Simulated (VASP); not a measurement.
# Ga2FeN2 (P4/mmm) in VASP: single point with PBE

Aim: the single point of Ga2FeN2 with PBE.

Program: VASP 6.6.1. These are calculated values, not measurements. Logs are shortened: lines on timing, memory, paths and dates and some standing lists are left out, and cuts for length are marked.

**1. The cell of the first run**

It takes space group P4/mmm (No. 123, tetragonal). Conventional cell: a = 4.681 Å, b = 4.681 Å, c = 4.781 Å, α = 90.00°, β = 90.00°, γ = 90.00°. Ga (site symmetry mmm) has 2 Fe at 2.34 Å and 4 N at 2.96 Å within 3.1 Å. Within 2.4 Å of Fe (site symmetry 4/mmm) lie 2 N at 1.82 Å and 4 Ga at 2.34 Å. Within 1.5 Å of N (site symmetry 4mm) lie 1 N at 1.15 Å.

The cell was generated, and may not be a known phase.

**2. Single point, PBE**

INCAR reads:

```
PREC = Accurate
ENCUT = 1330
EDIFF = 1E-6
ISMEAR = 0
SIGMA = 0.1
LREAL = False
LASPH = True
NELM = 120
ALGO = Normal
ISIF = 2
LWAVE = False
LCHARG = False
GGA = PE
NBANDS = 34
GGA_COMPAT = False
```

KPOINTS reads:

```
regular mesh
0
Gamma
  8 8 6
```

POSCAR reads:

```
Ga2FeN2
1.0
    4.6806217482      0.0000000000      0.0000000000
    0.0000000000      4.6806217482      0.0000000000
    0.0000000000      0.0000000000      4.7805194275
Ga Fe N
2 1 2
Direct
    0.0000000000      0.5000000000      0.5000000000
    0.5000000000      0.0000000000      0.5000000000
    0.0000000000      0.0000000000      0.5000000000
    0.0000000000      0.0000000000      0.8796798141
    0.0000000000      0.0000000000      0.1203201859
```

Potentials or basis: VASP PAW PBE potentials, release 64 (Ga_d, Fe_sv, N_h).

Launch:

```
> cat potpaw_PBE.64/Ga_d/POTCAR potpaw_PBE.64/Fe_sv/POTCAR potpaw_PBE.64/N_h/POTCAR > POTCAR
> mpirun -np 1 vasp_std > vasp.out
```

OUTCAR:

```text
PREC = Accurate
   ENCUT = 1330
   EDIFF = 1E-6
   ISMEAR = 0
   LREAL = False
   LASPH = True
   NELM = 120
   ISIF = 2
   GGA = PE

 ion  position               nearest neighbor table
   1  0.000  0.500  0.500-   3 2.34   3 2.34
   2  0.500  0.000  0.500-   3 2.34   3 2.34
   3  0.000  0.000  0.500-   4 1.82   5 1.82   1 2.34   2 2.34   1 2.34   2 2.34
   4  0.000  0.000  0.880-   5 1.15   3 1.82
   5  0.000  0.000  0.120-   4 1.15   3 1.82

  LATTYP: Found a simple tetragonal cell.
 ALAT       =     4.6806217482
 C/A-ratio  =     1.0213428225

  Lattice vectors:

 A1 = (   4.6806217482,   0.0000000000,   0.0000000000)
 A2 = (   0.0000000000,   4.6806217482,   0.0000000000)
 A3 = (   0.0000000000,   0.0000000000,   4.7805194275)

Analysis of symmetry for initial positions (statically):
=====================================================================
 Subroutine PRICEL returns:
 Original cell was already a primitive cell.

 Routine SETGRP: Setting up the symmetry group for a
 simple tetragonal supercell.

 Subroutine GETGRP returns: Found 16 space group operations
 (whereof 16 operations were pure point group operations)
 out of a pool of 16 trial point group operations.

The static configuration has the point symmetry D_4h.

Analysis of symmetry for dynamics (positions and initial velocities):
=====================================================================
 Subroutine PRICEL returns:
 Original cell was already a primitive cell.

 Routine SETGRP: Setting up the symmetry group for a
 simple tetragonal supercell.

 Subroutine GETGRP returns: Found 16 space group operations
 (whereof 16 operations were pure point group operations)
 out of a pool of 16 trial point group operations.

The dynamic configuration has the point symmetry D_4h.

 Subroutine INISYM returns: Found 16 space group operations
 (whereof 16 operations are pure point group operations),
 and found     1 'primitive' translations

----------------------------------------------------------------------------------------

                                     Primitive cell

  volume of cell :     104.7327

  direct lattice vectors                    reciprocal lattice vectors
     4.680621748  0.000000000  0.000000000     0.213646830  0.000000000  0.000000000
     0.000000000  4.680621748  0.000000000     0.000000000  0.213646830  0.000000000
[... 92 lines left out ...]
   LREAL  =      F    real-space projection
   EDIFFG = 0.1E-04   stopping-criterion for IOM
   NSW    =      0    number of steps for IOM
   IBRION =     -1    ionic relax: 0-MD 1-quasi-New 2-CG
   NFREE  =      0    steps in history (QN), initial steepest desc. (CG)
   ISIF   =      2    stress and relaxation
   ISYM   =      2    0-nonsym 1-usesym 2-fastsym
   POTIM  = 0.5000    time-step for ionic-motion
   TEBEG  =    0.0;   TEEND  =   0.0 temperature during run
   PSTRESS=    0.0 pullay stress
   NELECT =      52.0000    total number of electrons
   NUPDOWN=      -1.0000    fix difference up-down
   EMIN   =  10.00;   EMAX   =-10.00  energy-range for DOS
   EFERMI =   0.00;   METHOD = LEGACY
   ISMEAR =     0;   SIGMA  =   0.10  broadening in eV -4-tet -1-fermi 0-gaus
   EFERMI_NEDOS =   21; number of points for ismear=-14 and -15
   IALGO  =     38    algorithm
   IMIX   =      4    mixing-type and parameters
     AMIX     =   0.40;   BMIX     =  1.00
     AMIX_MAG =   1.60;   BMIX_MAG =  1.00
  volume/ion in A,a.u.               =      20.95       141.35
  Fermi-wavevector in a.u.,A,eV,Ry     =   1.296329  2.449707 22.864165  1.680469
  Thomas-Fermi vector in A             =   2.427792
   LORBIT       =      0    0 simple, 1 ext, 2 COOP (PROOUT), +10 PAW based schemes
   GGA     = PE    functional components
   LHFCALC =     F    Hartree Fock is set to
   AEXX    =    0.0000 exact exchange contribution
   IVDW    =     0    specifies the selected vdW correction
   LEPSILON=     F    determine dielectric tensor
   LRPA    =     F    only Hartree local field effects (RPA)
 non-spin polarized calculation
 Gauss-broadening in eV      SIGMA  =   0.10
  energy-cutoff  :     1330.00
  volume of cell :      104.73
 maximum number of plane-waves:     11568
 NGX is ok and might be reduce to    56
   NGX = 27   NGY = 27   NGZ = 29

 number of electron      52.0000000 magnetization

 Free energy of the ion-electron system (eV)
  ---------------------------------------------------
  ext. energy  EPLUGINS =         0.00000000
  ---------------------------------------------------
  free energy    TOTEN  =       -30.58969992 eV

  energy without entropy =      -30.58629072  energy(sigma->0) =      -30.58799532

 E-fermi :   3.5383     XC(G=0):  -8.4685

 val. band max:        3.4776893626   @ k =   0.2500   0.0000   0.1667
 cond. band min:       3.5432944789   @ k =   0.2500   0.0000   0.5000
 fundamental gap:      0.0656051163
 Fermi energy:         3.5382731560

 k-point     1 :       0.0000    0.0000    0.0000
  band No.  band energies     occupation
      1     -83.8462      2.00000
      2     -50.3509      2.00000
      3     -49.7510      2.00000
      4     -49.7510      2.00000
      5     -20.0565      2.00000
      6     -11.8434      2.00000
[... 877 lines left out ...]
     33       7.1286      0.00000
     34       8.5192      0.00000

 [... further k-points ...]

------------------------ aborting loop because EDIFF is reached ----------------------------------------

  FORCE on cell =-STRESS in cart. coord.  units (eV):
  Direction    XX          YY          ZZ          XY          YZ          ZX
  --------------------------------------------------------------------------------------
  -------------------------------------------------------------------------------------
  Total        0.0011279      0.0011279     -0.1470089      0.0000000      0.0000000      0.0000000
  in kB        0.0172549      0.0172549     -2.2489096      0.0000000      0.0000000      0.0000000
  external PRESSURE =      -0.7381333 kB  Pullay stress =       0.0000000 kB

 VOLUME and BASIS-vectors are now :
 -----------------------------------------------------------------------------
  energy-cutoff  :     1330.00
  volume of cell :      104.73
      direct lattice vectors                 reciprocal lattice vectors
     4.680621748  0.000000000  0.000000000     0.213646830  0.000000000  0.000000000
     0.000000000  4.680621748  0.000000000     0.000000000  0.213646830  0.000000000
     0.000000000  0.000000000  4.780519427     0.000000000  0.000000000  0.209182290

 POSITION                                       TOTAL-FORCE (eV/Angst)
 -----------------------------------------------------------------------------------
      0.00000      2.34031      2.39026        -0.000000      0.000000      0.000000
      2.34031      0.00000      2.39026        -0.000000      0.000000      0.000000
      0.00000      0.00000      2.39026        -0.000000      0.000000      0.000000
      0.00000      0.00000      4.20533        -0.000000      0.000000     -0.092589
      0.00000      0.00000      0.57519         0.000000      0.000000      0.092589
 -----------------------------------------------------------------------------------
    total drift:                                0.000000      0.000000     -0.000000

  FREE ENERGIE OF THE ION-ELECTRON SYSTEM (eV)
  ---------------------------------------------------
  free  energy   TOTEN  =       -30.5896999188 eV

  energy  without entropy=      -30.5862907247  energy(sigma->0) =      -30.58799532
```

It took 11 min on 1 thread of Intel Xeon 6975P-C (Granite Rapids), shared host; peak memory 1 GiB.

What came out:

```yaml
Free_energy: -30.5897 eV
Pressure: -0.1 GPa
Largest_force: 0.093 eV/Å
Band_gap_on_the_k_mesh: zero (bands 26 and 27 overlap by 1.38 eV)
```

Forces in eV/Å, atoms in the order of the input:
```
Ga   0.000  0.000  0.000
Ga   0.000  0.000  0.000
Fe   0.000  0.000  0.000
N    0.000  0.000 -0.093
N    0.000  0.000  0.093
```

Caveat: the run has no spin polarisation.

The gap in the log of VASP goes by the Fermi energy; the results here count the filled bands.